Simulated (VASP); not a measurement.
# HfC (Fm-3m) in VASP: single point with PBE

Aim: the single point of HfC with PBE.

Everything below comes from runs of VASP 6.6.1. Logs are shortened: lines on timing, memory, paths and dates and some standing lists are left out, and cuts for length are marked.

### Step 1. The cell of the first run

Symmetry: Fm-3m, No. 225, cubic system. Conventional cell: a = 4.390 Å, b = 4.390 Å, c = 4.390 Å, α = 90.00°, β = 90.00°, γ = 90.00°. Hf (site symmetry m-3m) has 6 C at 2.19 Å within 2.9 Å. Within 2.9 Å of C (site symmetry m-3m) lie 6 Hf at 2.19 Å.

### Step 2. Single point, PBE

Contents of INCAR:

```
  PREC = Accurate
  ENCUT = 600
  EDIFF = 1E-6
  ISMEAR = -5
  SIGMA = 0.1
  LREAL = F
  LASPH = T
  NELM = 120
  ALGO = Normal
  ISIF = 2
  LWAVE = F
  LCHARG = F
  GGA = PE
  NBANDS = 14
  GGA_COMPAT = F
```

Contents of KPOINTS:

```
regular mesh
0
Gamma
  13 13 13
```

Contents of POSCAR:

```
HfC
1.0
    0.0000000000      2.1949520270      2.1949520270
    2.1949520270      0.0000000000      2.1949520270
    2.1949520270      2.1949520270      0.0000000000
Hf C
1 1
Direct
    0.0000000000      0.0000000000      0.0000000000
    0.5000000000      0.5000000000      0.5000000000
```

Potentials or basis: VASP PAW PBE potentials, release 64 (Hf_pv, C).

Command:

```
$ cat potpaw_PBE.64/Hf_pv/POTCAR potpaw_PBE.64/C/POTCAR > POTCAR
$ mpirun -np 1 vasp_std > vasp.out
```

OUTCAR:

```text
PREC = Accurate
   ENCUT = 600
   EDIFF = 1E-6
   ISMEAR = -5
   LREAL = F
   LASPH = T
   NELM = 120
   ISIF = 2
   GGA = PE

 ion  position               nearest neighbor table
   1  0.000  0.000  0.000-   2 2.19   2 2.19   2 2.19   2 2.19   2 2.19   2 2.19
   2  0.500  0.500  0.500-   1 2.19   1 2.19   1 2.19   1 2.19   1 2.19   1 2.19

  LATTYP: Found a face centered cubic cell.
 ALAT       =     4.3899040540

  Lattice vectors:

 A1 = (   0.0000000000,   2.1949520270,   2.1949520270)
 A2 = (   2.1949520270,   0.0000000000,   2.1949520270)
 A3 = (   2.1949520270,   2.1949520270,   0.0000000000)

Analysis of symmetry for initial positions (statically):
=====================================================================
 Subroutine PRICEL returns:
 Original cell was already a primitive cell.

 Routine SETGRP: Setting up the symmetry group for a
 face centered cubic supercell.

 Subroutine GETGRP returns: Found 48 space group operations
 (whereof 48 operations were pure point group operations)
 out of a pool of 48 trial point group operations.

The static configuration has the point symmetry O_h .

Analysis of symmetry for dynamics (positions and initial velocities):
=====================================================================
 Subroutine PRICEL returns:
 Original cell was already a primitive cell.

 Routine SETGRP: Setting up the symmetry group for a
 face centered cubic supercell.

 Subroutine GETGRP returns: Found 48 space group operations
 (whereof 48 operations were pure point group operations)
 out of a pool of 48 trial point group operations.

The dynamic configuration has the point symmetry O_h .

 Subroutine INISYM returns: Found 48 space group operations
 (whereof 48 operations are pure point group operations),
 and found     1 'primitive' translations

----------------------------------------------------------------------------------------

                                     Primitive cell

  volume of cell :      21.1497

  direct lattice vectors                    reciprocal lattice vectors
     0.000000000  2.194952027  2.194952027    -0.227795411  0.227795411  0.227795411
     2.194952027  0.000000000  2.194952027     0.227795411 -0.227795411  0.227795411
     2.194952027  2.194952027  0.000000000     0.227795411  0.227795411 -0.227795411

  length of vectors
     3.104130925  3.104130925  3.104130925     0.394553226  0.394553226  0.394553226

  position of ions in fractional coordinates (direct lattice)
     0.000000000  0.000000000  0.000000000
     0.500000000  0.500000000  0.500000000

  ion indices of the primitive-cell ions
   primitive index   ion index
                 1           1
                 2           2

----------------------------------------------------------------------------------------

 KPOINTS: regular mesh

Automatic generation of k-mesh.
 Grid dimensions read from file:
 generate k-points for:   13   13   13

 Generating k-lattice:

  Cartesian coordinates                     Fractional coordinates (reciprocal lattice)
    -0.017522724  0.017522724  0.017522724     0.076923077  0.000000000  0.000000000
     0.017522724 -0.017522724  0.017522724     0.000000000  0.076923077  0.000000000
     0.017522724  0.017522724 -0.017522724     0.000000000  0.000000000  0.076923077

  Length of vectors
     0.030350248  0.030350248  0.030350248

  Shift w.r.t. Gamma in fractional coordinates (k-lattice)
     0.000000000  0.000000000  0.000000000

 TETIRR: Found    322 inequivalent tetrahedra from    13182

 Subroutine IBZKPT returns following result:
 ===========================================

 Found     84 irreducible k-points:

 Following reciprocal coordinates:
            Coordinates               Weight
  0.000000  0.000000  0.000000      1.000000
  0.076923  0.000000  0.000000      8.000000
  0.153846  0.000000  0.000000      8.000000
  0.230769  0.000000  0.000000      8.000000
  0.307692  0.000000  0.000000      8.000000
  0.384615  0.000000  0.000000      8.000000
[... 16 lines left out ...]
  0.384615  0.153846  0.000000     24.000000
  0.461538  0.153846  0.000000     24.000000
 [... further k-points ...]
   k-points           NKPTS =     84   k-points in BZ     NKDIM =     84   number of bands    NBANDS=     14
   number of dos      NEDOS =    301   number of ions     NIONS =      2
   total plane-waves  NPLWV =  21952
   dimension x,y,z NGX =    28 NGY =   28 NGZ =   28
   dimension x,y,z NGXF=    56 NGYF=   56 NGZF=   56
   ions per type =               1   1
   NGX,Y,Z   is equivalent  to a cutoff of  15.00, 15.00, 15.00 a.u.
   NGXF,Y,Z  is equivalent  to a cutoff of  29.99, 29.99, 29.99 a.u.
 SYSTEM =  unknown system
   PREC   = accura    normal or accurate (medium, high low for compatibility)
   ISTART =      0    job   : 0-new  1-cont  2-samecut
   ICHARG =      2    charge: 1-file 2-atom 10-const
   ISPIN  =      1    spin polarized calculation?
   LNONCOLLINEAR =      F non collinear calculations
   LSORBIT =      F    spin-orbit coupling
   LASPH  =      T    aspherical Exc in radial PAW
   ENCUT  =  600.0 eV  44.10 Ry    6.64 a.u.   6.20  6.20  6.20*2*pi/ulx,y,z
   NELM   =    120;   NELMIN=  2; NELMDL= -5     # of ELM steps
   EDIFF  = 0.1E-05   stopping-criterion for ELM
   LREAL  =      F    real-space projection
   EDIFFG = 0.1E-04   stopping-criterion for IOM
   NSW    =      0    number of steps for IOM
   IBRION =     -1    ionic relax: 0-MD 1-quasi-New 2-CG
   NFREE  =      0    steps in history (QN), initial steepest desc. (CG)
   ISIF   =      2    stress and relaxation
   ISYM   =      2    0-nonsym 1-usesym 2-fastsym
   POTIM  = 0.5000    time-step for ionic-motion
   TEBEG  =    0.0;   TEEND  =   0.0 temperature during run
   PSTRESS=    0.0 pullay stress
   NELECT =      14.0000    total number of electrons
   NUPDOWN=      -1.0000    fix difference up-down
   EMIN   =  10.00;   EMAX   =-10.00  energy-range for DOS
   EFERMI =   0.00;   METHOD = LEGACY
   ISMEAR =    -5;   SIGMA  =   0.10  broadening in eV -4-tet -1-fermi 0-gaus
   EFERMI_NEDOS =   21; number of points for ismear=-14 and -15
   IALGO  =     38    algorithm
   IMIX   =      4    mixing-type and parameters
     AMIX     =   0.40;   BMIX     =  1.00
     AMIX_MAG =   1.60;   BMIX_MAG =  1.00
  volume/ion in A,a.u.               =      10.57        71.36
  Fermi-wavevector in a.u.,A,eV,Ry     =   1.426754  2.696174 27.696392  2.035627
  Thomas-Fermi vector in A             =   2.546997
   LORBIT       =      0    0 simple, 1 ext, 2 COOP (PROOUT), +10 PAW based schemes
   GGA     = PE    functional components
   LHFCALC =     F    Hartree Fock is set to
   AEXX    =    0.0000 exact exchange contribution
   IVDW    =     0    specifies the selected vdW correction
   LEPSILON=     F    determine dielectric tensor
   LRPA    =     F    only Hartree local field effects (RPA)
 non-spin polarized calculation
 Fermi weights with tetrahedron method with Bloechl corrections
  energy-cutoff  :      600.00
  volume of cell :       21.15
 maximum number of plane-waves:       725
 NGX is ok and might be reduce to    28

 number of electron      13.9999999 magnetization

 Free energy of the ion-electron system (eV)
  ---------------------------------------------------
  ext. energy  EPLUGINS =         0.00000000
  ---------------------------------------------------
  free energy    TOTEN  =       -20.43141459 eV

  energy without entropy =      -20.43141459  energy(sigma->0) =      -20.43141459

 E-fermi :   7.4089     XC(G=0): -13.1634

 val. band max:        7.4738306508   @ k =   0.4615   0.4615   0.0000
 cond. band min:       7.4160598948   @ k =   0.3846   0.3077   0.0000
 fundamental gap:     -0.0577707560
 Fermi energy:         7.4089135263

 k-point     1 :       0.0000    0.0000    0.0000
  band No.  band energies     occupation
      1     -21.3679      2.00000
      2     -21.3679      2.00000
      3     -21.3679      2.00000
      4      -5.8132      2.00000
      5       8.4574     -0.91125
      6       8.4574      0.00000
      7       8.4574      0.00000
      8       8.7624      0.00000
      9       8.7624      0.00000
     10       8.7624      0.00000
     11      11.2909      0.00000
     12      11.2909      0.00000
     13      16.3709      0.00000
     14      18.8647      0.00000

 k-point     2 :       0.0769    0.0000    0.0000
  band No.  band energies     occupation
      1     -21.4497      2.00000
      2     -21.3748      2.00000
      3     -21.3748      2.00000
      4      -5.6147      2.00000
      5       7.3179      1.79818
      6       7.6204      0.79748
      7       7.6204      0.62158
      8       9.1195      0.00000
      9       9.1195      0.00000
     10       9.5378      0.00000
     11      12.1522      0.00000
     12      12.1522      0.00000
     13      16.6815      0.00000
     14      19.3868      0.00000

 k-point     3 :       0.1538    0.0000    0.0000
  band No.  band energies     occupation
      1     -21.6697      2.00000
      2     -21.3936      2.00000
      3     -21.3936      2.00000
      4      -5.0526      2.00000
      5       5.8578      2.00000
      6       6.4498      2.01210
      7       6.4498      2.03067
      8       9.6927      0.00000
      9       9.6927      0.00000
     10      10.1181      0.00000
     11      13.8686      0.00000
     12      13.8686      0.00000
     13      17.4465      0.00000
     14      20.7966      0.00000

 k-point     4 :       0.2308    0.0000    0.0000
  band No.  band energies     occupation
      1     -21.9646      2.00000
      2     -21.4200      2.00000
      3     -21.4200      2.00000
      4      -4.2125      2.00000
      5       4.3832      2.00000
      6       5.4065      2.00000
      7       5.4065      2.00000
      8      10.5483      0.00000
      9      10.5483      0.00000
     10      10.6287      0.00000
     11      15.8294      0.00000
     12      15.8294      0.00000
     13      18.2280      0.00000
     14      22.1181      0.00000

 k-point     5 :       0.3077    0.0000    0.0000
  band No.  band energies     occupation
      1     -22.2607      2.00000
      2     -21.4477      2.00000
      3     -21.4477      2.00000
      4      -3.2009      2.00000
      5       2.9869      2.00000
      6       4.5893      2.00000
      7       4.5893      2.00000
      8      11.3207      0.00000
      9      11.6321      0.00000
     10      11.6321      0.00000
     11      17.8122      0.00000
[... 276 lines left out ...]
 k-point    22 :       0.3077    0.1538    0.0000
  band No.  band energies     occupation
      1     -22.0827      2.00000
      2     -21.5400      2.00000
      3     -21.5254      2.00000
      4      -3.6139      2.00000
      5       3.1375      2.00000
      6       5.2107      2.00000
      7       5.9045      2.00000
      8       8.5628      0.00000
      9      12.5363      0.00000
     10      12.9526      0.00000
     11      14.7878      0.00000
     12      16.8972      0.00000
     13      20.2860      0.00000
     14      22.1156      0.00000

 k-point    23 :       0.3846    0.1538    0.0000
  band No.  band energies     occupation
      1     -22.3114      2.00000
      2     -21.5749      2.00000
      3     -21.5602      2.00000
      4      -2.8282      2.00000
      5       2.4004      2.00000
      6       4.5213      2.00000
      7       5.1500      2.00000
      8       9.3917      0.00000
      9      13.4926      0.00000
     10      13.7768      0.00000
     11      16.4967      0.00000
     12      17.6173      0.00000
     13      20.5083      0.00000
     14      22.1026      0.00000

 k-point    24 :       0.4615    0.1538    0.0000
  band No.  band energies     occupation
      1     -22.4731      2.00000
      2     -21.6297      2.00000
      3     -21.5609      2.00000
      4      -2.0951      2.00000
      5       1.7044      2.00000
      6       4.1835      2.00000
      7       4.5480      2.00000
      8      10.4584      0.00000
      9      14.0650      0.00000
     10      14.4233      0.00000
     11      17.1412      0.00000
     12      18.1955      0.00000
     13      21.1019      0.00000
     14      22.0751      0.00000

 [... further k-points ...]

------------------------ aborting loop because EDIFF is reached ----------------------------------------

  FORCE on cell =-STRESS in cart. coord.  units (eV):
  Direction    XX          YY          ZZ          XY          YZ          ZX
  --------------------------------------------------------------------------------------
  -------------------------------------------------------------------------------------
  Total        7.5882604      7.5882604      7.5882604      0.0000000     -0.0000000     -0.0000000
  in kB      574.8409719    574.8409719    574.8409719      0.0000000     -0.0000000     -0.0000000
  external PRESSURE =     574.8409719 kB  Pullay stress =       0.0000000 kB

 VOLUME and BASIS-vectors are now :
 -----------------------------------------------------------------------------
  energy-cutoff  :      600.00
  volume of cell :       21.15
      direct lattice vectors                 reciprocal lattice vectors
     0.000000000  2.194952027  2.194952027    -0.227795411  0.227795411  0.227795411
     2.194952027  0.000000000  2.194952027     0.227795411 -0.227795411  0.227795411
     2.194952027  2.194952027  0.000000000     0.227795411  0.227795411 -0.227795411

 POSITION                                       TOTAL-FORCE (eV/Angst)
 -----------------------------------------------------------------------------------
      0.00000      0.00000      0.00000         0.000000      0.000000      0.000000
      2.19495      2.19495      2.19495         0.000000      0.000000     -0.000000
 -----------------------------------------------------------------------------------
    total drift:                                0.000000      0.000000      0.000000

  FREE ENERGIE OF THE ION-ELECTRON SYSTEM (eV)
  ---------------------------------------------------
  free  energy   TOTEN  =       -20.4314145858 eV

  energy  without entropy=      -20.4314145858  energy(sigma->0) =      -20.43141459
```

Wall time 31 s (1 thread of Intel Xeon (Emerald Rapids), shared host); peak memory 0.18 GiB.

Results:

```yaml
Free_energy: -20.4314 eV
Pressure: 57.5 GPa
Band_gap_on_the_k_mesh: zero (bands 7 and 8 overlap by 1.53 eV)
```

Caveat: the cell stands under pressure; spin-orbit coupling is left out, which moves the levels of the heavy elements; tetrahedron occupations give inexact forces and stress in metals.
